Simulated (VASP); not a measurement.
# Si2Ni (Fm-3m) in VASP: single point with PBE

Aim: the single point of Si2Ni with PBE.

All numbers are computed with VASP 6.6.1; they aren't measurements. Logs are shortened: lines on timing, memory, paths and dates and some standing lists are left out, and cuts for length are marked.

## (1) The cell of the first run

The structure is cubic, space group Fm-3m (No. 225). Conventional cell: a = 5.447 Å, b = 5.447 Å, c = 5.447 Å, α = 90.00°, β = 90.00°, γ = 90.00°. Si (site symmetry -43m) has 4 Ni at 2.36 Å and 6 Si at 2.72 Å within 3.1 Å. Within 3.1 Å of Ni (site symmetry m-3m) lie 8 Si at 2.36 Å.

## (2) Single point, PBE

The input, INCAR:

```
PREC     = Accurate       # precision mode
ENCUT    = 600            # plane-wave cutoff, eV
EDIFF    = 1E-6           # SCF threshold, eV
ISMEAR   = 0              # smearing method
SIGMA    = 0.1            # smearing width, eV
LREAL    = False          # projectors in reciprocal space
LASPH    = True           # aspherical terms in the spheres
NELM     = 120            # most SCF steps
ALGO     = Normal         # electronic algorithm
ISIF     = 2              # what is computed and relaxed
LWAVE    = False          # write WAVECAR
LCHARG   = False          # write CHGCAR
GGA      = PE             # functional
ISYM     = 0            
NBANDS   = 16             # bands
GGA_COMPAT= False
```

The input, KPOINTS:

```
regular mesh
0
Gamma
  9 9 11
```

The input, POSCAR:

```
Si2Ni
1.0
    3.8515146162      0.0000000000      0.0000000000
   -1.9257573081      3.3355095007      0.0000000000
    1.9257573081      1.1118365002      3.1447485155
Si Ni
2 1
Direct
    0.5000000000      0.7500000000      0.7500000000
    0.5000000000      0.2500000000      0.2500000000
    0.0000000000      0.0000000000      0.0000000000
```

Potentials or basis: VASP PAW PBE potentials, release 64 (Si, Ni).

On the command line:

```console
$ cat potpaw_PBE.64/Si/POTCAR potpaw_PBE.64/Ni/POTCAR > POTCAR
$ mpirun -np 1 vasp_std > vasp.out
```

OUTCAR:

```text
PREC = Accurate
   ENCUT = 600
   EDIFF = 1E-6
   ISMEAR = 0
   LREAL = False
   LASPH = True
   NELM = 120
   ISIF = 2
   GGA = PE
   ISYM = 0

 ion  position               nearest neighbor table
   1  0.500  0.750  0.750-   3 2.36   3 2.36   3 2.36   3 2.36   2 2.72   2 2.72   2 2.72   2 2.72
                             2 2.72   2 2.72
   2  0.500  0.250  0.250-   3 2.36   3 2.36   3 2.36   3 2.36   1 2.72   1 2.72   1 2.72   1 2.72
                             1 2.72   1 2.72
   3  0.000  0.000  0.000-   2 2.36   1 2.36   1 2.36   2 2.36   1 2.36   2 2.36   1 2.36   2 2.36

IMPORTANT INFORMATION: All symmetrisations will be switched off!
NOSYMM: (Re-)initialisation of all symmetry stuff for point group C_1.

----------------------------------------------------------------------------------------

                                     Primitive cell

  volume of cell :      40.3998

  direct lattice vectors                    reciprocal lattice vectors
     3.851514616  0.000000000  0.000000000     0.259638116  0.149902136 -0.211993634
    -1.925757308  3.335509501  0.000000000     0.000000000  0.299804273 -0.105996817
     1.925757308  1.111836500  3.144748515     0.000000000  0.000000000  0.317990451

  length of vectors
     3.851514616  3.851514616  3.851514616     0.367183745  0.317990451  0.317990451

  position of ions in fractional coordinates (direct lattice)
     0.500000000  0.750000000  0.750000000
     0.500000000  0.250000000  0.250000000
     0.000000000  0.000000000  0.000000000

  ion indices of the primitive-cell ions
   primitive index   ion index
                 1           1
                 2           2
                 3           3

----------------------------------------------------------------------------------------

 KPOINTS: regular mesh

Automatic generation of k-mesh.
 Grid dimensions read from file:
 generate k-points for:    9    9   11

 Generating k-lattice:

  Cartesian coordinates                     Fractional coordinates (reciprocal lattice)
     0.028848680  0.016655793 -0.023554848     0.111111111  0.000000000  0.000000000
     0.000000000  0.033311586 -0.011777424     0.000000000  0.111111111  0.000000000
     0.000000000  0.000000000  0.028908223     0.000000000  0.000000000  0.090909091

  Length of vectors
     0.040798194  0.035332272  0.028908223

  Shift w.r.t. Gamma in fractional coordinates (k-lattice)
     0.000000000  0.000000000  0.000000000

 -----------------------------------------------------------------------------
|                                                                             |
|           W    W    AA    RRRRR   N    N  II  N    N   GGGG   !!!           |
|           W    W   A  A   R    R  NN   N  II  NN   N  G    G  !!!           |
|           W    W  A    A  R    R  N N  N  II  N N  N  G       !!!           |
|           W WW W  AAAAAA  RRRRR   N  N N  II  N  N N  G  GGG   !            |
|           WW  WW  A    A  R   R   N   NN  II  N   NN  G    G                |
|           W    W  A    A  R    R  N    N  II  N    N   GGGG   !!!           |
|                                                                             |
|     Your reciprocal lattice and k-lattice belong to different lattice       |
|     classes:                                                                |
|                                                                             |
|        The reciprocal lattice is body-centered cubic,                       |
|        whereas your k-lattice is base-centered monoclinic.                  |
|                                                                             |
|     Results are often still useful ...                                      |
|                                                                             |
 -----------------------------------------------------------------------------

 WARNING: IBZKPT: internal override: KBLOWUP is changed to .FALSE.
      ... skipping the blow-up phase ...

 Subroutine IBZKPT returns following result:
 ===========================================

 Found    446 irreducible k-points:

 Following reciprocal coordinates:
            Coordinates               Weight
  0.000000  0.000000  0.000000      1.000000
  0.111111  0.000000 -0.000000      2.000000
  0.222222  0.000000 -0.000000      2.000000
  0.333333  0.000000 -0.000000      2.000000
  0.444444  0.000000 -0.000000      2.000000
  0.000000  0.111111 -0.000000      2.000000
[... 16 lines left out ...]
 -0.111111  0.222222  0.000000      2.000000
  0.000000  0.333333 -0.000000      2.000000
 [... further k-points ...]
   k-points           NKPTS =    446   k-points in BZ     NKDIM =    446   number of bands    NBANDS=     16
   number of dos      NEDOS =    301   number of ions     NIONS =      3
   total plane-waves  NPLWV =  32768
   dimension x,y,z NGX =    32 NGY =   32 NGZ =   32
   dimension x,y,z NGXF=    64 NGYF=   64 NGZF=   64
   ions per type =               2   1
   NGX,Y,Z   is equivalent  to a cutoff of  13.81, 13.81, 13.81 a.u.
   NGXF,Y,Z  is equivalent  to a cutoff of  27.62, 27.62, 27.62 a.u.
 SYSTEM =  unknown system
   PREC   = accura    normal or accurate (medium, high low for compatibility)
   ISTART =      0    job   : 0-new  1-cont  2-samecut
   ICHARG =      2    charge: 1-file 2-atom 10-const
   ISPIN  =      1    spin polarized calculation?
   LNONCOLLINEAR =      F non collinear calculations
   LSORBIT =      F    spin-orbit coupling
   LASPH  =      T    aspherical Exc in radial PAW
   ENCUT  =  600.0 eV  44.10 Ry    6.64 a.u.   7.69  7.69  7.69*2*pi/ulx,y,z
   NELM   =    120;   NELMIN=  2; NELMDL= -5     # of ELM steps
   EDIFF  = 0.1E-05   stopping-criterion for ELM
   LREAL  =      F    real-space projection
   EDIFFG = 0.1E-04   stopping-criterion for IOM
   NSW    =      0    number of steps for IOM
   IBRION =     -1    ionic relax: 0-MD 1-quasi-New 2-CG
   NFREE  =      0    steps in history (QN), initial steepest desc. (CG)
   ISIF   =      2    stress and relaxation
   ISYM   =      0    0-nonsym 1-usesym 2-fastsym
   POTIM  = 0.5000    time-step for ionic-motion
   TEBEG  =    0.0;   TEEND  =   0.0 temperature during run
   PSTRESS=    0.0 pullay stress
   NELECT =      18.0000    total number of electrons
   NUPDOWN=      -1.0000    fix difference up-down
   EMIN   =  10.00;   EMAX   =-10.00  energy-range for DOS
   EFERMI =   0.00;   METHOD = LEGACY
   ISMEAR =     0;   SIGMA  =   0.10  broadening in eV -4-tet -1-fermi 0-gaus
   EFERMI_NEDOS =   21; number of points for ismear=-14 and -15
   IALGO  =     38    algorithm
   IMIX   =      4    mixing-type and parameters
     AMIX     =   0.40;   BMIX     =  1.00
     AMIX_MAG =   1.60;   BMIX_MAG =  1.00
  volume/ion in A,a.u.               =      13.47        90.88
  Fermi-wavevector in a.u.,A,eV,Ry     =   1.250372  2.362860 21.271746  1.563429
  Thomas-Fermi vector in A             =   2.384369
   LORBIT       =      0    0 simple, 1 ext, 2 COOP (PROOUT), +10 PAW based schemes
   GGA     = PE    functional components
   LHFCALC =     F    Hartree Fock is set to
   AEXX    =    0.0000 exact exchange contribution
   IVDW    =     0    specifies the selected vdW correction
   LEPSILON=     F    determine dielectric tensor
   LRPA    =     F    only Hartree local field effects (RPA)
 non-spin polarized calculation
 Gauss-broadening in eV      SIGMA  =   0.10
  energy-cutoff  :      600.00
  volume of cell :       40.40
 maximum number of plane-waves:      1363
   NGX = 15   NGY = 15   NGZ = 15

 number of electron      17.9999998 magnetization

 Free energy of the ion-electron system (eV)
  ---------------------------------------------------
  ext. energy  EPLUGINS =         0.00000000
  ---------------------------------------------------
  free energy    TOTEN  =       -17.37121834 eV

  energy without entropy =      -17.36644329  energy(sigma->0) =      -17.36883082

 E-fermi :  10.0978     XC(G=0): -11.4830

 val. band max:       10.0917495275   @ k =   0.2222  -0.3333   0.2727
 cond. band min:      10.1073583004   @ k =  -0.4444  -0.1111   0.0909
 fundamental gap:      0.0156087730
 Fermi energy:        10.0977549131

 k-point     1 :       0.0000    0.0000    0.0000
  band No.  band energies     occupation
      1      -3.5160      2.00000
      2       5.0639      2.00000
      3       5.0653      2.00000
      4       5.0657      2.00000
      5       6.7314      2.00000
      6       6.7329      2.00000
[... 8 lines left out ...]
     15      14.7996      0.00000
     16      14.8002      0.00000

 k-point     2 :       0.1111    0.0000   -0.0000
  band No.  band energies     occupation
      1      -3.2764      2.00000
      2       4.7010      2.00000
      3       5.0858      2.00000
      4       5.0868      2.00000
      5       6.5835      2.00000
      6       6.7768      2.00000
[... 8 lines left out ...]
     15      15.1632      0.00000
     16      15.1645      0.00000

 k-point     3 :       0.2222    0.0000   -0.0000
  band No.  band energies     occupation
      1      -2.5657      2.00000
      2       3.9690      2.00000
      3       5.1704      2.00000
      4       5.1714      2.00000
      5       6.0287      2.00000
      6       6.8894      2.00000
[... 8 lines left out ...]
     15      17.1989      0.00000
     16      17.1994      0.00000

 k-point     4 :       0.3333    0.0000   -0.0000
  band No.  band energies     occupation
      1      -1.4188      2.00000
      2       3.3236      2.00000
      3       4.6209      2.00000
      4       5.3586      2.00000
      5       5.3594      2.00000
      6       7.0202      2.00000
[... 8 lines left out ...]
     15      17.5996      0.00000
     16      20.1733      0.00000

 k-point     5 :       0.4444    0.0000   -0.0000
  band No.  band energies     occupation
      1      -0.0075      2.00000
      2       2.7311      2.00000
      3       2.9669      2.00000
      4       5.6343      2.00000
      5       5.6347      2.00000
      6       6.7690      2.00000
[... 8 lines left out ...]
     15      19.1924      0.00000
     16      21.4400      0.00000

 k-point     6 :       0.0000    0.1111   -0.0000
  band No.  band energies     occupation
      1      -3.3363      2.00000
      2       4.6844      2.00000
      3       5.1205      2.00000
      4       5.1221      2.00000
      5       6.6998      2.00000
      6       6.7012      2.00000
[... 8 lines left out ...]
     15      14.3506      0.00000
     16      14.5681      0.00000
[... 267 lines left out ...]
 k-point    21 :      -0.3333    0.2222    0.0000
  band No.  band energies     occupation
      1      -2.1031      2.00000
      2       2.8094      2.00000
      3       5.2965      2.00000
      4       5.3501      2.00000
      5       6.3294      2.00000
      6       6.8526      2.00000
[... 8 lines left out ...]
     15      17.5954      0.00000
     16      17.9180      0.00000

 k-point    22 :      -0.2222    0.2222    0.0000
  band No.  band energies     occupation
      1      -2.8023      2.00000
      2       3.6703      2.00000
      3       5.2633      2.00000
      4       5.2646      2.00000
      5       6.6539      2.00000
      6       6.6552      2.00000
[... 8 lines left out ...]
     15      15.1872      0.00000
     16      15.8195      0.00000

 k-point    23 :      -0.1111    0.2222    0.0000
  band No.  band energies     occupation
      1      -3.0384      2.00000
      2       4.2152      2.00000
      3       5.0572      2.00000
      4       5.2698      2.00000
      5       6.5648      2.00000
      6       6.7452      2.00000
[... 8 lines left out ...]
     15      15.0396      0.00000
     16      16.0012      0.00000

 k-point    24 :       0.0000    0.3333   -0.0000
  band No.  band energies     occupation
      1      -1.9333      2.00000
      2       2.2566      2.00000
      3       5.4089      2.00000
      4       5.4099      2.00000
      5       6.7073      2.00000
      6       6.7084      2.00000
[... 8 lines left out ...]
     15      16.8612      0.00000
     16      17.4689      0.00000

 [... further k-points ...]

------------------------ aborting loop because EDIFF is reached ----------------------------------------

  FORCE on cell =-STRESS in cart. coord.  units (eV):
  Direction    XX          YY          ZZ          XY          YZ          ZX
  --------------------------------------------------------------------------------------
  -------------------------------------------------------------------------------------
  Total       -0.0108115      0.0128595     -0.1093408     -0.0205204      0.0125435      0.0217234
  in kB       -0.4287633      0.5099837     -4.3362397     -0.8137969      0.4974487      0.8615061
  external PRESSURE =      -1.4183398 kB  Pullay stress =       0.0000000 kB

 VOLUME and BASIS-vectors are now :
 -----------------------------------------------------------------------------
  energy-cutoff  :      600.00
  volume of cell :       40.40
      direct lattice vectors                 reciprocal lattice vectors
     3.851514616  0.000000000  0.000000000     0.259638116  0.149902136 -0.211993634
    -1.925757308  3.335509501  0.000000000     0.000000000  0.299804273 -0.105996817
     1.925757308  1.111836500  3.144748515     0.000000000  0.000000000  0.317990451

 POSITION                                       TOTAL-FORCE (eV/Angst)
 -----------------------------------------------------------------------------------
      1.92576      3.33551      2.35856         0.008081      0.004665      0.001477
      1.92576      1.11184      0.78619        -0.008081     -0.004665     -0.001477
      0.00000      0.00000      0.00000         0.000000     -0.000000      0.000000
 -----------------------------------------------------------------------------------
    total drift:                                0.000000      0.000000      0.000000

  FREE ENERGIE OF THE ION-ELECTRON SYSTEM (eV)
  ---------------------------------------------------
  free  energy   TOTEN  =       -17.3712183395 eV

  energy  without entropy=      -17.3664432925  energy(sigma->0) =      -17.36883082
```

It took 8.8 min on 1 thread of Intel Xeon 8259CL, shared host; peak memory 0.42 GiB.

What came out:

```
Free energy            : -17.3712 eV
Pressure               : -0.1 GPa
Band gap on the k mesh : zero (bands 9 and 10 overlap by 2.14 eV)
```
